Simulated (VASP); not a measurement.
# Al2Cu (P4/mmm) in VASP: notebook

The runs below take Al2Cu through single point, with LDA.

Program: VASP 6.6.1. These are calculated values, not measurements. Logs are shortened: lines on timing, memory, paths and dates and some standing lists are left out, and cuts for length are marked.

### Step 1. The cell of the first run

Symmetry: P4/mmm, No. 123, tetragonal system. Conventional cell: a = 4.105 Å, b = 4.105 Å, c = 2.891 Å, α = 90.00°, β = 90.00°, γ = 90.00°. Al (site symmetry mmm) has 4 Cu at 2.51 Å and 6 Al at 2.89 to 2.90 Å within 3.3 Å. Within 3.3 Å of Cu (site symmetry 4/mmm) lie 8 Al at 2.51 Å and 2 Cu at 2.89 Å.

### Step 2. Single point, LDA

The input, INCAR:

```
ALGO     = Fast           # electronic algorithm
EDIFF    = 1E-6           # SCF threshold, eV
ENCUT    = 520            # plane-wave cutoff, eV
ISIF     = 2              # what is computed and relaxed
ISMEAR   = 0              # smearing method
LASPH    = True           # aspherical terms in the spheres
LCHARG   = True           # write CHGCAR
LELF     = True           # ELF
LREAL    = False          # projectors in reciprocal space
LVHAR    = True         
LWAVE    = False          # write WAVECAR
NBANDS   = 16             # bands
NELM     = 100            # most SCF steps
PREC     = Accurate       # precision mode
SIGMA    = 0.1            # smearing width, eV
```

The input, KPOINTS:

```
k-points
0
Gamma
  4 4 6
```

The input, POSCAR:

```
Al2Cu
1.0
    4.1051820000      0.0000000000      0.0000000000
    0.0000000000      4.1051820000      0.0000000000
    0.0000000000      0.0000000000      2.8913130000
Al Cu
2 1
Direct
    0.5000000000      0.0000000000      0.5000000000
    0.0000000000      0.5000000000      0.5000000000
    0.0000000000      0.0000000000      0.0000000000
```

Potentials or basis: VASP PAW LDA potentials, release 64 (Al, Cu).

Started as:

```bash
cat potpaw_LDA.64/Al/POTCAR potpaw_LDA.64/Cu/POTCAR > POTCAR
mpirun -np 1 vasp_std > vasp.out
```

OUTCAR:

```text
EDIFF = 1E-6
   ENCUT = 520
   ISIF = 2
   ISMEAR = 0
   LASPH = True
   LREAL = False
   NELM = 100
   PREC = Accurate

 ion  position               nearest neighbor table
   1  0.500  0.000  0.500-   3 2.51   3 2.51   3 2.51   3 2.51   2 2.90   2 2.90   2 2.90   2 2.90

   2  0.000  0.500  0.500-   3 2.51   3 2.51   3 2.51   3 2.51   1 2.90   1 2.90   1 2.90   1 2.90

   3  0.000  0.000  0.000-   1 2.51   2 2.51   1 2.51   2 2.51   2 2.51   2 2.51   1 2.51   1 2.51

  LATTYP: Found a simple tetragonal cell.
 ALAT       =     4.1051820000
 C/A-ratio  =     0.7043081159

  Lattice vectors:

 A1 = (   4.1051820000,   0.0000000000,   0.0000000000)
 A2 = (   0.0000000000,   4.1051820000,   0.0000000000)
 A3 = (   0.0000000000,   0.0000000000,   2.8913130000)

Analysis of symmetry for initial positions (statically):
=====================================================================
 Subroutine PRICEL returns:
 Original cell was already a primitive cell.

 Routine SETGRP: Setting up the symmetry group for a
 simple tetragonal supercell.

 Subroutine GETGRP returns: Found 16 space group operations
 (whereof 16 operations were pure point group operations)
 out of a pool of 16 trial point group operations.

The static configuration has the point symmetry D_4h.

Analysis of symmetry for dynamics (positions and initial velocities):
=====================================================================
 Subroutine PRICEL returns:
 Original cell was already a primitive cell.

 Routine SETGRP: Setting up the symmetry group for a
 simple tetragonal supercell.

 Subroutine GETGRP returns: Found 16 space group operations
 (whereof 16 operations were pure point group operations)
 out of a pool of 16 trial point group operations.

The dynamic configuration has the point symmetry D_4h.

 Subroutine INISYM returns: Found 16 space group operations
 (whereof 16 operations are pure point group operations),
 and found     1 'primitive' translations

----------------------------------------------------------------------------------------

                                     Primitive cell

  volume of cell :      48.7259

  direct lattice vectors                    reciprocal lattice vectors
     4.105182000  0.000000000  0.000000000     0.243594559  0.000000000  0.000000000
     0.000000000  4.105182000  0.000000000     0.000000000  0.243594559  0.000000000
     0.000000000  0.000000000  2.891313000     0.000000000  0.000000000  0.345863627

  length of vectors
     4.105182000  4.105182000  2.891313000     0.243594559  0.243594559  0.345863627

  position of ions in fractional coordinates (direct lattice)
     0.500000000  0.000000000  0.500000000
     0.000000000  0.500000000  0.500000000
     0.000000000  0.000000000  0.000000000

  ion indices of the primitive-cell ions
   primitive index   ion index
                 1           1
                 2           2
                 3           3

----------------------------------------------------------------------------------------

 KPOINTS: k-points

Automatic generation of k-mesh.
 Grid dimensions read from file:
 generate k-points for:    4    4    6

 Generating k-lattice:

  Cartesian coordinates                     Fractional coordinates (reciprocal lattice)
     0.060898640  0.000000000  0.000000000     0.250000000  0.000000000  0.000000000
     0.000000000  0.060898640  0.000000000     0.000000000  0.250000000  0.000000000
     0.000000000  0.000000000  0.057643938     0.000000000  0.000000000  0.166666667

  Length of vectors
     0.060898640  0.060898640  0.057643938

  Shift w.r.t. Gamma in fractional coordinates (k-lattice)
     0.000000000  0.000000000  0.000000000

 Subroutine IBZKPT returns following result:
 ===========================================

 Found     24 irreducible k-points:

 Following reciprocal coordinates:
            Coordinates               Weight
  0.000000  0.000000  0.000000      1.000000
  0.250000  0.000000  0.000000      4.000000
  0.500000  0.000000  0.000000      2.000000
  0.250000  0.250000  0.000000      4.000000
  0.500000  0.250000  0.000000      4.000000
  0.500000  0.500000  0.000000      1.000000
[... 16 lines left out ...]
  0.500000  0.250000  0.500000      4.000000
  0.500000  0.500000  0.500000      1.000000
   k-points           NKPTS =     24   k-points in BZ     NKDIM =     24   number of bands    NBANDS=     16
   number of dos      NEDOS =    301   number of ions     NIONS =      3
   total plane-waves  NPLWV =  24576
   dimension x,y,z NGX =    32 NGY =   32 NGZ =   24
   dimension x,y,z NGXF=    64 NGYF=   64 NGZF=   48
   ions per type =               2   1
   NGX,Y,Z   is equivalent  to a cutoff of  12.96, 12.96, 13.80 a.u.
   NGXF,Y,Z  is equivalent  to a cutoff of  25.92, 25.92, 27.60 a.u.
 SYSTEM =  unknown system
   PREC   = accura    normal or accurate (medium, high low for compatibility)
   ISTART =      0    job   : 0-new  1-cont  2-samecut
   ICHARG =      2    charge: 1-file 2-atom 10-const
   ISPIN  =      1    spin polarized calculation?
   LNONCOLLINEAR =      F non collinear calculations
   LSORBIT =      F    spin-orbit coupling
   LASPH  =      T    aspherical Exc in radial PAW
   ENCUT  =  520.0 eV  38.22 Ry    6.18 a.u.   7.63  7.63  5.38*2*pi/ulx,y,z
   NELM   =    100;   NELMIN=  2; NELMDL= -5     # of ELM steps
   EDIFF  = 0.1E-05   stopping-criterion for ELM
   LREAL  =      F    real-space projection
   EDIFFG = 0.1E-04   stopping-criterion for IOM
   NSW    =      0    number of steps for IOM
   IBRION =     -1    ionic relax: 0-MD 1-quasi-New 2-CG
   NFREE  =      0    steps in history (QN), initial steepest desc. (CG)
   ISIF   =      2    stress and relaxation
   ISYM   =      2    0-nonsym 1-usesym 2-fastsym
   POTIM  = 0.5000    time-step for ionic-motion
   TEBEG  =    0.0;   TEEND  =   0.0 temperature during run
   PSTRESS=    0.0 pullay stress
   NELECT =      17.0000    total number of electrons
   NUPDOWN=      -1.0000    fix difference up-down
   EMIN   =  10.00;   EMAX   =-10.00  energy-range for DOS
   EFERMI =   0.00;   METHOD = LEGACY
   ISMEAR =     0;   SIGMA  =   0.10  broadening in eV -4-tet -1-fermi 0-gaus
   EFERMI_NEDOS =   21; number of points for ismear=-14 and -15
   IALGO  =     68    algorithm
   IMIX   =      4    mixing-type and parameters
     AMIX     =   0.40;   BMIX     =  1.00
     AMIX_MAG =   1.60;   BMIX_MAG =  1.00
  volume/ion in A,a.u.               =      16.24       109.61
  Fermi-wavevector in a.u.,A,eV,Ry     =   1.152492  2.177894 18.071765  1.328237
  Thomas-Fermi vector in A             =   2.289142
   LORBIT       =      0    0 simple, 1 ext, 2 COOP (PROOUT), +10 PAW based schemes
   GGA     = CA    functional components
   LHFCALC =     F    Hartree Fock is set to
   AEXX    =    0.0000 exact exchange contribution
   IVDW    =     0    specifies the selected vdW correction
   LEPSILON=     F    determine dielectric tensor
   LRPA    =     F    only Hartree local field effects (RPA)
 non-spin polarized calculation
 RMM-DIIS sequential band-by-band and
 Gauss-broadening in eV      SIGMA  =   0.10
  energy-cutoff  :      520.00
  volume of cell :       48.73
 maximum number of plane-waves:      1339
 NGX is ok and might be reduce to    32

 number of electron      16.9999979 magnetization

 Free energy of the ion-electron system (eV)
  ---------------------------------------------------
  ext. energy  EPLUGINS =         0.00000000
  ---------------------------------------------------
  free energy    TOTEN  =       -13.15939085 eV

  energy without entropy =      -13.15755520  energy(sigma->0) =      -13.15847303

 E-fermi :   6.8195     XC(G=0): -10.5839

 val. band max:        6.7871560248   @ k =   0.5000   0.5000   0.5000
 cond. band min:       7.0651615527   @ k =   0.0000   0.0000   0.1667
 fundamental gap:      0.2780055279
 Fermi energy:         6.8194541225

 k-point     1 :       0.0000    0.0000    0.0000
  band No.  band energies     occupation
      1      -3.5598      2.00000
      2       1.4627      2.00000
      3       1.9911      2.00000
      4       2.6211      2.00000
      5       2.8052      2.00000
      6       2.8052      2.00000
[... 8 lines left out ...]
     15      14.1109      0.00000
     16      19.1106      0.00000

 k-point     2 :       0.2500    0.0000    0.0000
  band No.  band energies     occupation
      1      -3.0456      2.00000
      2       0.9160      2.00000
      3       1.9108      2.00000
      4       2.5090      2.00000
      5       2.7890      2.00000
      6       2.8077      2.00000
[... 8 lines left out ...]
     15      17.6436      0.00000
     16      17.9290      0.00000

 k-point     3 :       0.5000    0.0000    0.0000
  band No.  band energies     occupation
      1      -2.0188      2.00000
      2      -0.6524      2.00000
      3       1.9148      2.00000
      4       2.4199      2.00000
      5       2.5492      2.00000
      6       2.7729      2.00000
[... 8 lines left out ...]
     15      16.1573      0.00000
     16      17.7773      0.00000

 k-point     4 :       0.2500    0.2500    0.0000
  band No.  band energies     occupation
      1      -2.5278      2.00000
      2       1.0258      2.00000
      3       1.5788      2.00000
      4       2.3244      2.00000
      5       2.7913      2.00000
      6       2.7927      2.00000
[... 8 lines left out ...]
     15      17.6445      0.00000
     16      18.0107      0.00000
[... 324 lines left out ...]
 k-point    22 :       0.2500    0.2500    0.5000
  band No.  band energies     occupation
      1       0.9159      2.00000
      2       1.5926      2.00000
      3       1.7822      2.00000
      4       2.2795      2.00000
      5       2.3484      2.00000
      6       2.6999      2.00000
[... 8 lines left out ...]
     15      14.7697      0.00000
     16      14.9539      0.00000

 k-point    23 :       0.5000    0.2500    0.5000
  band No.  band energies     occupation
      1       1.1711      2.00000
      2       1.4698      2.00000
      3       2.1789      2.00000
      4       2.6293      2.00000
      5       2.7644      2.00000
      6       2.7908      2.00000
[... 8 lines left out ...]
     15      16.4606      0.00000
     16      16.7514      0.00000

 k-point    24 :       0.5000    0.5000    0.5000
  band No.  band energies     occupation
      1       1.3267      2.00000
      2       1.3267      2.00000
      3       2.5648      2.00000
      4       2.6036      2.00000
      5       2.9663      2.00000
      6       3.4977      2.00000
[... 8 lines left out ...]
     15      19.6729      0.00000
     16      21.4333      0.00000

------------------------ aborting loop because EDIFF is reached ----------------------------------------

  FORCE on cell =-STRESS in cart. coord.  units (eV):
  Direction    XX          YY          ZZ          XY          YZ          ZX
  --------------------------------------------------------------------------------------
  -------------------------------------------------------------------------------------
  Total       -1.6957671     -1.6957671     -0.8197415      0.0000000      0.0000000      0.0000000
  in kB      -55.7592389    -55.7592389    -26.9542700      0.0000000      0.0000000      0.0000000
  external PRESSURE =     -46.1575826 kB  Pullay stress =       0.0000000 kB

 VOLUME and BASIS-vectors are now :
 -----------------------------------------------------------------------------
  energy-cutoff  :      520.00
  volume of cell :       48.73
      direct lattice vectors                 reciprocal lattice vectors
     4.105182000  0.000000000  0.000000000     0.243594559  0.000000000  0.000000000
     0.000000000  4.105182000  0.000000000     0.000000000  0.243594559  0.000000000
     0.000000000  0.000000000  2.891313000     0.000000000  0.000000000  0.345863627

 POSITION                                       TOTAL-FORCE (eV/Angst)
 -----------------------------------------------------------------------------------
      2.05259      0.00000      1.44566         0.000000      0.000000      0.000000
      0.00000      2.05259      1.44566         0.000000      0.000000      0.000000
      0.00000      0.00000      0.00000         0.000000      0.000000      0.000000
 -----------------------------------------------------------------------------------
    total drift:                                0.000000     -0.000000      0.000000

  FREE ENERGIE OF THE ION-ELECTRON SYSTEM (eV)
  ---------------------------------------------------
  free  energy   TOTEN  =       -13.1593908547 eV

  energy  without entropy=      -13.1575551964  energy(sigma->0) =      -13.15847303
```

It took 9.3 s on 1 thread of Intel Xeon 6975P-C (Granite Rapids), shared host; peak memory 0.14 GiB.

What came out:

| Item | Value |
| --- | --- |
| Free energy | -13.1594 eV |
| Pressure | -4.6 GPa |
| Band gap on the k mesh | zero (an odd number of electrons rules out a gap without spin polarisation) |

Stress tensor (GPa, compression positive):
```
-5.58  0.00  0.00
 0.00 -5.58  0.00
 0.00  0.00 -2.70
```

Levels at points of the mesh, in eV from the Fermi level:
```tsv
k point	band 7	band 8	band 9	band 10	band 11	band 12
(0.00, 0.00, 0.00)	-2.22	-2.22	-0.04	1.03	6.01	6.23
(0.50, 0.00, 0.00)	-4.01	-0.92	1.69	1.87	1.98	7.39
(0.50, 0.50, 0.00)	-4.04	-4.04	-2.31	8.69	8.69	9.34
(0.00, 0.00, 0.50)	-2.95	2.62	2.63	2.63	2.89	2.89
(0.50, 0.00, 0.50)	-2.89	-2.41	-1.62	3.76	4.10	4.47
(0.50, 0.50, 0.50)	-2.11	-2.11	-0.81	-0.75	-0.03	-0.03
```

Caveat: the k points lie up to 0.38 Å⁻¹ apart, too coarse for converged energies and pressures of a metal.

### Step 3. Single point, LDA

This run uses another cell than the first one, of 15.37 Å³/atom.

The input, INCAR:

```
  ALGO = Normal
  EDIFF = 1E-6
  ENCUT = 520
  ISIF = 2
  ISMEAR = 0
  LASPH = True
  LCHARG = False
  LREAL = False
  LWAVE = False
  NBANDS = 16
  NELM = 100
  PREC = Accurate
  SIGMA = 0.1
```

The input, KPOINTS:

```
k-points
0
Gamma
  10 10 14
```

The input, POSCAR:

```
Al2Cu
1.0
    4.0424423315      0.0000000000      0.0000000000
    0.0000000000      4.0424423315      0.0000000000
    0.0000000000      0.0000000000      2.8215833930
Al Cu
2 1
Direct
    0.5000000000      0.0000000000      0.5000000000
    0.0000000000      0.5000000000      0.5000000000
    0.0000000000      0.0000000000      0.0000000000
```

Potentials or basis: VASP PAW LDA potentials, release 64 (Al, Cu).

Started as:

```bash
cat potpaw_LDA.64/Al/POTCAR potpaw_LDA.64/Cu/POTCAR > POTCAR
mpirun -np 1 vasp_std > vasp.out
```

Wall time 47 s (1 thread of Intel Xeon 6975P-C (Granite Rapids), shared host); peak memory 0.23 GiB.

It converged, with:

| Property | Result |
| --- | --- |
| Free energy | -13.2303 eV |
| Pressure | 0.2 GPa |
| Band gap on the k mesh | zero (an odd number of electrons rules out a gap without spin polarisation) |

Levels at points of the mesh, in eV from the Fermi level:
| k point | band 7 | band 8 | band 9 | band 10 | band 11 | band 12 |
| --- | --- | --- | --- | --- | --- | --- |
| (0.00, 0.00, 0.00) | -2.50 | -2.50 | -0.02 | 0.86 | 6.29 | 6.29 |
| (0.50, 0.00, 0.00) | -4.28 | -1.16 | 1.59 | 1.74 | 2.00 | 7.79 |
| (0.50, 0.50, 0.00) | -4.31 | -4.31 | -2.53 | 8.68 | 8.68 | 9.70 |
| (0.00, 0.00, 0.50) | -3.11 | 2.60 | 2.70 | 2.70 | 2.75 | 2.75 |
| (0.50, 0.00, 0.50) | -3.17 | -2.53 | -1.68 | 3.79 | 4.03 | 4.59 |
| (0.50, 0.50, 0.50) | -2.35 | -2.35 | -0.87 | -0.86 | 0.09 | 0.09 |

The gap in the log of VASP goes by the Fermi energy; the results here count the filled bands.